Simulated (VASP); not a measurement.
**MgSe: single point with BLYP**

The system is MgSe.

```
Mg Se
1.0
     0.00000    2.96893    2.96893
     2.96893    0.00000    2.96893
     2.96893    2.96893    0.00000
Mg Se
1 1
Direct
  0.00000 0.00000 0.00000
  0.25000 0.25000 0.25000
```

```yaml
Program: VASP 6.6.1
Task: single point
Functional: BLYP
Potentials_or_basis: VASP PAW PBE potentials, release 64 (Mg, Se)
Cutoff: 600 eV
k_mesh: 4 × 4 × 4
Occupations: fermi-dirac, width 0.051704 eV
Spin: no spin polarisation
Dipole_correction: no
Further_INCAR_settings: ALGO = Normal; EDIFF = 1e-06; NBANDS = 11
```

* Pressure: 2.9 GPa
* Band gap on the k mesh: 2.78 eV, direct

Levels at points of the mesh, in eV from the valence-band top:
| k point | band 2 | band 3 | band 4 | band 5 | band 6 | band 7 |
| --- | --- | --- | --- | --- | --- | --- |
| (0.00, 0.00, 0.00) | 0.00 | 0.00 | 0.00 | 2.78 | 7.17 | 7.17 |
| (0.50, 0.00, 0.00) | -3.17 | -0.36 | -0.36 | 4.30 | 7.02 | 7.02 |
| (0.50, 0.50, 0.00) | -2.92 | -1.10 | -1.10 | 3.64 | 4.96 | 10.84 |

Wall time 38 s on 1 thread of Intel Xeon 8259CL, on a shared host, peak memory 0.2 GiB.

Caveat: the k points lie up to 0.46 Å⁻¹ apart; the PAW data sets were made with another functional, which shifts forces and pressure a little.
